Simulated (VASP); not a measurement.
# GaSb (R3m) in VASP: further runs

The runs below take GaSb through single point, with r2SCAN.

Program: VASP 6.6.1. These are calculated values, not measurements. Logs are shortened: lines on timing, memory, paths and dates and some standing lists are left out, and cuts for length are marked.

## Step 1: The cell of the first run

The structure is trigonal, space group R3m (No. 160). The conventional cell has a = 4.337 Å, b = 4.337 Å, c = 10.544 Å, α = 90.00°, β = 90.00°, γ = 120.00°. Ga (site symmetry 3m) has 4 Sb at 2.64 to 2.65 Å within 3.5 Å. Within 3.5 Å of Sb (site symmetry 3m) lie 4 Ga at 2.64 to 2.65 Å.

## Step 2: Single point, r2SCAN

Input file POSCAR:

```
GaSb
1.0
   -0.0152950000      3.0513525000      3.0513525000
    3.0513525000     -0.0152950000      3.0513525000
    3.0513525000      3.0513525000     -0.0152950000
Ga Sb
1 1
Direct
    0.0000000000      0.0000000000      0.0000000000
    0.2500000000      0.2500000000      0.2500000000
```

Input file INCAR.step1:

```
SYSTEM = GaSb
PREC = Accurate ; ENCUT = 520
ISMEAR = 0 ; SIGMA = 0.02
LREAL = .False. ; LASPH = .True.
NELM = 100 ; NBANDS = 16
GGA = PE ; ALGO = Normal
EDIFF = 1E-4 ; LWAVE = .True.
LCHARG = .False.
```

Input file INCAR.step2:

```
SYSTEM = GaSb
PREC = Accurate ; ENCUT = 520
EDIFF = 1E-6 ; ISMEAR = 0
SIGMA = 0.02 ; LREAL = .False.
LASPH = .True. ; NELM = 100
ALGO = Normal ; ISIF = 2
LWAVE = .False. ; LCHARG = .False.
METAGGA = R2SCAN ; LMIXTAU = .True.
NBANDS = 16 ; ISTART = 1
```

Input file KPOINTS:

```
regular mesh
0
Gamma
  6 6 6
  0 0 0
```

Potentials or basis: VASP PAW PBE potentials, release 64 (Ga_d, Sb).

Run with:

```console
cat potpaw_PBE.64/Ga_d/POTCAR potpaw_PBE.64/Sb/POTCAR > POTCAR
cp INCAR.step1 INCAR
mpirun -np 1 vasp_std > vasp.out
cp INCAR.step2 INCAR
mpirun -np 1 vasp_std > vasp.out
```

OUTCAR:

```text
SYSTEM = GaSb
   PREC = Accurate
   ENCUT = 520
   EDIFF = 1E-6
   ISMEAR = 0
   LREAL = .False.
   LASPH = .True.
   NELM = 100
   ISIF = 2
   METAGGA = R2SCAN
   ISTART = 1

 ion  position               nearest neighbor table
   1  0.000  0.000  0.000-   2 2.64   2 2.65   2 2.65   2 2.65
   2  0.250  0.250  0.250-   1 2.64   1 2.65   1 2.65   1 2.65

  LATTYP: Found a trigonal (rhomboedric) cell.
 ALAT       =     4.3152911948
 COS(alpha) =     0.4949812504

  Lattice vectors:

 A1 = (  -0.0152950000,   3.0513525000,   3.0513525000)
 A2 = (   3.0513525000,  -0.0152950000,   3.0513525000)
 A3 = (   3.0513525000,   3.0513525000,  -0.0152950000)

Analysis of symmetry for initial positions (statically):
=====================================================================
 Subroutine PRICEL returns:
 Original cell was already a primitive cell.

 Routine SETGRP: Setting up the symmetry group for a
 trigonal (rhombohedral) supercell.

 Subroutine GETGRP returns: Found  6 space group operations
 (whereof  6 operations were pure point group operations)
 out of a pool of 12 trial point group operations.

The static configuration has the point symmetry C_3v.

Analysis of symmetry for dynamics (positions and initial velocities):
=====================================================================
 Subroutine PRICEL returns:
 Original cell was already a primitive cell.

 Routine SETGRP: Setting up the symmetry group for a
 trigonal (rhombohedral) supercell.

 Subroutine GETGRP returns: Found  6 space group operations
 (whereof  6 operations were pure point group operations)
 out of a pool of 12 trial point group operations.

The dynamic configuration has the point symmetry C_3v.

 Subroutine INISYM returns: Found  6 space group operations
 (whereof  6 operations are pure point group operations),
 and found     1 'primitive' translations

----------------------------------------------------------------------------------------

                                     Primitive cell

  volume of cell :      57.2480

  direct lattice vectors                    reciprocal lattice vectors
    -0.015295000  3.051352500  3.051352500    -0.162634838  0.163454157  0.163454157
     3.051352500 -0.015295000  3.051352500     0.163454157 -0.162634838  0.163454157
     3.051352500  3.051352500 -0.015295000     0.163454157  0.163454157 -0.162634838

  length of vectors
     4.315291195  4.315291195  4.315291195     0.282638662  0.282638662  0.282638662

[... 73 lines left out ...]
   ICHARG =      0    charge: 1-file 2-atom 10-const
   ISPIN  =      1    spin polarized calculation?
   LNONCOLLINEAR =      F non collinear calculations
   LSORBIT =      F    spin-orbit coupling
   LASPH  =      T    aspherical Exc in radial PAW
   ENCUT  =  520.0 eV  38.22 Ry    6.18 a.u.   8.02  8.02  8.02*2*pi/ulx,y,z
   NELM   =    100;   NELMIN=  2; NELMDL=  0     # of ELM steps
   EDIFF  = 0.1E-05   stopping-criterion for ELM
   LREAL  =      F    real-space projection
[... 7 lines left out ...]
   TEBEG  =    0.0;   TEEND  =   0.0 temperature during run
   PSTRESS=    0.0 pullay stress
   NELECT =      18.0000    total number of electrons
   NUPDOWN=      -1.0000    fix difference up-down
   EMIN   =  10.00;   EMAX   =-10.00  energy-range for DOS
   EFERMI =   0.00;   METHOD = LEGACY
   ISMEAR =     0;   SIGMA  =   0.02  broadening in eV -4-tet -1-fermi 0-gaus
   EFERMI_NEDOS =   21; number of points for ismear=-14 and -15
   IALGO  =     38    algorithm
   IMIX   =      4    mixing-type and parameters
     AMIX     =   0.40;   BMIX     =  1.00
     AMIX_MAG =   1.60;   BMIX_MAG =  1.00
  volume/ion in A,a.u.               =      28.62       193.16
  Fermi-wavevector in a.u.,A,eV,Ry     =   1.113215  2.103671 16.860977  1.239247
  Thomas-Fermi vector in A             =   2.249797
   LORBIT       =      0    0 simple, 1 ext, 2 COOP (PROOUT), +10 PAW based schemes
   METAGGA = R2SCAN    functional components
   LHFCALC =     F    Hartree Fock is set to
   AEXX    =    0.0000 exact exchange contribution
   IVDW    =     0    specifies the selected vdW correction
   LEPSILON=     F    determine dielectric tensor
   LRPA    =     F    only Hartree local field effects (RPA)
 non-spin polarized calculation
 Gauss-broadening in eV      SIGMA  =   0.02
  energy-cutoff  :      520.00
  volume of cell :       57.25
 maximum number of plane-waves:      1562
   NGX = 17   NGY = 17   NGZ = 17

 number of electron      17.9999987 magnetization

 Free energy of the ion-electron system (eV)
  ---------------------------------------------------
  ext. energy  EPLUGINS =         0.00000000
  ---------------------------------------------------
  free energy    TOTEN  =       -37.57756181 eV

  energy without entropy =      -37.57756181  energy(sigma->0) =      -37.57756181

 E-fermi :   4.8230     XC(G=0):  -9.7181

 val. band max:        4.7020522401   @ k =   0.0000   0.0000   0.0000
 cond. band min:       5.1401673880   @ k =   0.0000   0.0000   0.0000
 fundamental gap:      0.4381151479
 Fermi energy:         4.8229589747

 k-point     1 :       0.0000    0.0000    0.0000
  band No.  band energies     occupation
      1     -10.8160      2.00000
      2     -10.8149      2.00000
      3     -10.8149      2.00000
      4     -10.7584      2.00000
      5     -10.7584      2.00000
      6      -7.2402      2.00000
[... 433 lines left out ...]
      3     -10.7897      2.00000
      4     -10.7669      2.00000
      5     -10.7563      2.00000
      6      -4.5927      2.00000
[... 8 lines left out ...]
     15      15.2861      0.00000
     16      16.6816      0.00000

 [... further k-points ...]

------------------------ aborting loop because EDIFF is reached ----------------------------------------

  FORCE on cell =-STRESS in cart. coord.  units (eV):
  Direction    XX          YY          ZZ          XY          YZ          ZX
  --------------------------------------------------------------------------------------
  -------------------------------------------------------------------------------------
  Total        0.1642494      0.1642494      0.1642494      0.1083823      0.1083823      0.1083823
  in kB        4.5967849      4.5967849      4.5967849      3.0332524      3.0332524      3.0332524
  external PRESSURE =       4.5967849 kB  Pullay stress =       0.0000000 kB

 VOLUME and BASIS-vectors are now :
 -----------------------------------------------------------------------------
  energy-cutoff  :      520.00
  volume of cell :       57.25
      direct lattice vectors                 reciprocal lattice vectors
    -0.015295000  3.051352500  3.051352500    -0.162634838  0.163454157  0.163454157
     3.051352500 -0.015295000  3.051352500     0.163454157 -0.162634838  0.163454157
     3.051352500  3.051352500 -0.015295000     0.163454157  0.163454157 -0.162634838

 POSITION                                       TOTAL-FORCE (eV/Angst)
 -----------------------------------------------------------------------------------
      0.00000      0.00000      0.00000        -0.035307     -0.035307     -0.035307
      1.52185      1.52185      1.52185         0.035307      0.035307      0.035307
 -----------------------------------------------------------------------------------
    total drift:                                0.001526      0.001526      0.001526

  FREE ENERGIE OF THE ION-ELECTRON SYSTEM (eV)
  ---------------------------------------------------
  free  energy   TOTEN  =       -37.5775618063 eV

  energy  without entropy=      -37.5775618063  energy(sigma->0) =      -37.57756181
```

Wall time 1.8 min (1 thread of AMD EPYC 7R43 (Zen 3), shared host); peak memory 0.17 GiB.

Results:

* Free energy: -37.5776 eV
* Pressure: 0.5 GPa
* Largest force: 0.061 eV/Å
* Band gap on the k mesh: 0.44 eV, direct

Forces in eV/Å, atoms in the order of the input:
```
Ga  -0.035 -0.035 -0.035
Sb   0.035  0.035  0.035
```

Levels at points of the mesh, in eV from the valence-band top:
| k point | band 5 | band 6 | band 7 | band 8 | band 9 | band 10 | band 11 | band 12 | band 13 | band 14 |
| --- | --- | --- | --- | --- | --- | --- | --- | --- | --- | --- |
| (0.00, 0.00, 0.00) | -15.46 | -11.94 | -0.02 | -0.02 | 0.00 | 0.44 | 2.94 | 2.94 | 3.03 | 6.34 |
| (0.50, 0.00, 0.00) | -15.46 | -10.23 | -6.59 | -1.22 | -1.21 | 0.69 | 3.97 | 4.04 | 6.92 | 9.95 |
| (0.50, 0.50, 0.00) | -15.46 | -9.33 | -7.06 | -2.73 | -2.69 | 1.10 | 1.47 | 9.24 | 9.26 | 10.78 |
| (0.50, 0.50, 0.50) | -15.46 | -10.18 | -6.61 | -1.26 | -1.26 | 0.62 | 3.98 | 3.98 | 6.87 | 9.98 |

Caveat: the PAW data sets were made with another functional, which shifts forces and pressure a little; spin-orbit coupling is left out, which moves the levels of the heavy elements. A k mesh can miss the band edges.

## Step 3: Single point, r2SCAN

Input file POSCAR:

```
GaSb
1.0
    0.0152950000      3.0666475000      3.0666475000
    3.0666475000      0.0152950000      3.0666475000
    3.0666475000      3.0666475000      0.0152950000
Ga Sb
1 1
Direct
    0.0000000000      0.0000000000      0.0000000000
    0.2500000000      0.2500000000      0.2500000000
```

Input file INCAR.step1:

```
SYSTEM = GaSb
  ALGO = Normal
  EDIFF = 1E-4
  ENCUT = 520
  GGA = PE
  ISMEAR = 0
  LASPH = .True.
  LCHARG = .False.
  LREAL = .False.
  LWAVE = .True.
  NBANDS = 16
  NELM = 60
  PREC = Accurate
  SIGMA = 0.02
```

Input file INCAR.step2:

```
SYSTEM = GaSb
  ALGO = Normal
  EDIFF = 1E-6
  ENCUT = 520
  ISIF = 2
  ISMEAR = 0
  ISTART = 1
  LASPH = .True.
  LCHARG = .False.
  LMIXTAU = .True.
  LREAL = .False.
  LWAVE = .False.
  METAGGA = R2SCAN
  NBANDS = 16
  NELM = 60
  PREC = Accurate
  SIGMA = 0.02
```

Input file KPOINTS:

```
k-points
0
Gamma
  6 6 6
  0 0 0
```

Potentials or basis: VASP PAW PBE potentials, release 64 (Ga_d, Sb).

Run with:

```console
cat potpaw_PBE.64/Ga_d/POTCAR potpaw_PBE.64/Sb/POTCAR > POTCAR
cp INCAR.step1 INCAR
mpirun -np 1 vasp_std > vasp.out
cp INCAR.step2 INCAR
mpirun -np 1 vasp_std > vasp.out
```

Wall time 1.7 min (1 thread of AMD EPYC 7R43 (Zen 3), shared host); peak memory 0.16 GiB.

It converged, with:

```yaml
Free_energy: -37.5776 eV
Pressure: 0.5 GPa
Largest_force: 0.058 eV/Å
Band_gap_on_the_k_mesh: 0.44 eV, direct
```

Forces on the atoms (eV/Å):
```
Ga   0.033  0.033  0.033
Sb  -0.033 -0.033 -0.033
```

Stress tensor (GPa, compression positive):
```
 0.46 -0.30 -0.30
-0.30  0.46 -0.30
-0.30 -0.30  0.46
```

Levels at points of the mesh, in eV from the valence-band top:
```csv
k point,band 7,band 8,band 9,band 10,band 11,band 12
"(0.00, 0.00, 0.00)",-0.02,0.00,0.00,0.44,2.91,3.00
"(0.50, 0.00, 0.00)",-6.60,-1.23,-1.23,0.66,3.96,4.03
"(0.50, 0.50, 0.00)",-7.06,-2.73,-2.68,1.11,1.47,9.25
"(0.50, 0.50, 0.50)",-6.57,-1.19,-1.19,0.73,4.03,4.03
```

Caveat: the PAW data sets were made with another functional, which shifts forces and pressure a little; spin-orbit coupling is left out, which moves the levels of the heavy elements. r2SCAN opens gaps a little over a GGA but as a rule still falls short of measured ones.

## Step 4: Single point, r2SCAN

Input file POSCAR:

```
GaSb
1.0
    0.0305900000      3.0742950000      3.0742950000
    3.0742950000      0.0305900000      3.0742950000
    3.0742950000      3.0742950000      0.0305900000
Ga Sb
1 1
Direct
    0.0000000000      0.0000000000      0.0000000000
    0.2500000000      0.2500000000      0.2500000000
```

Input file INCAR.step1:

```
SYSTEM = GaSb
ALGO = Normal ; EDIFF = 1E-4
ENCUT = 520 ; GGA = PE
ISMEAR = 0 ; LASPH = .TRUE.
LCHARG = .FALSE. ; LREAL = .FALSE.
LWAVE = .TRUE. ; NBANDS = 16
NELM = 80 ; PREC = Accurate
SIGMA = 0.02
```

Input file INCAR.step2:

```
SYSTEM = GaSb
ALGO = Normal ; EDIFF = 1E-6
ENCUT = 520 ; ISIF = 2
ISMEAR = 0 ; ISTART = 1
LASPH = .TRUE. ; LCHARG = .FALSE.
LMIXTAU = .TRUE. ; LREAL = .FALSE.
LWAVE = .FALSE. ; METAGGA = R2SCAN
NBANDS = 16 ; NELM = 80
PREC = Accurate ; SIGMA = 0.02
```

Input file KPOINTS:

```
k-points
0
G
  6 6 6
  0 0 0
```

Run with:

```console
cat potpaw_PBE.64/Ga_d/POTCAR potpaw_PBE.64/Sb/POTCAR > POTCAR
cp INCAR.step1 INCAR
mpirun -np 1 vasp_std > vasp.out
cp INCAR.step2 INCAR
mpirun -np 1 vasp_std > vasp.out
```

Wall time 1.8 min (1 thread of AMD EPYC 7R43 (Zen 3), shared host); peak memory 0.17 GiB.

It converged, with:

| Property | Result |
| --- | --- |
| Free energy | -37.5752 eV |
| Pressure | 0.5 GPa |
| Largest force | 0.112 eV/Å |
| Band gap on the k mesh | 0.43 eV, direct |

Forces on the atoms (eV/Å):
```
Ga   0.065  0.065  0.065
Sb  -0.065 -0.065 -0.065
```

Stress tensor (GPa, compression positive):
```
 0.48 -0.59 -0.59
-0.59  0.48 -0.59
-0.59 -0.59  0.48
```

Levels at points of the mesh, in eV from the valence-band top:
```
           k point  band 5  band 6  band 7  band 8  band 9  band 10  band 11  band 12  band 13  band 14
(0.00, 0.00, 0.00)  -15.46  -11.95   -0.05    0.00    0.00     0.43     2.85     3.03     3.03     6.34
(0.50, 0.00, 0.00)  -15.46  -10.20   -6.61   -1.25   -1.25     0.63     3.92     4.05     6.88     9.91
(0.50, 0.50, 0.00)  -15.46   -9.33   -7.07   -2.75   -2.67     1.09     1.47     9.23     9.24    10.78
(0.50, 0.50, 0.50)  -15.46  -10.30   -6.56   -1.16   -1.16     0.78     4.04     4.04     6.97     9.92
```

Caveat: the PAW data sets were made with another functional, which shifts forces and pressure a little; spin-orbit coupling is left out, which moves the levels of the heavy elements. A k mesh can miss the band edges.

## Step 5: Overview

| cell | gap on the mesh (eV) | pressure (GPa) | largest force (eV/Å) |
| --- | --- | --- | --- |
| a = 4.315 Å, angles 60.3°, 2 atoms | 0.44 | 0.5 | 0.06 |
| a = 4.337 Å, angles 59.7°, 2 atoms | 0.44 | 0.5 | 0.06 |
| a = 4.348 Å, angles 59.3°, 2 atoms | 0.43 | 0.5 | 0.11 |

Alike in all rows: task single point; level r2SCAN; potentials or basis VASP PAW PBE potentials, release 64 (Ga_d, Sb); no spin polarisation; k mesh 6 × 6 × 6; cutoff (eV) 520; smearing gaussian 0.02 eV.

Caveats: the PAW data sets were made with another functional, which shifts forces and pressure a little; spin-orbit coupling is left out, which moves the levels of the heavy elements.

Total energies depend on the potentials used, so only differences within one code and one set of settings carry meaning.
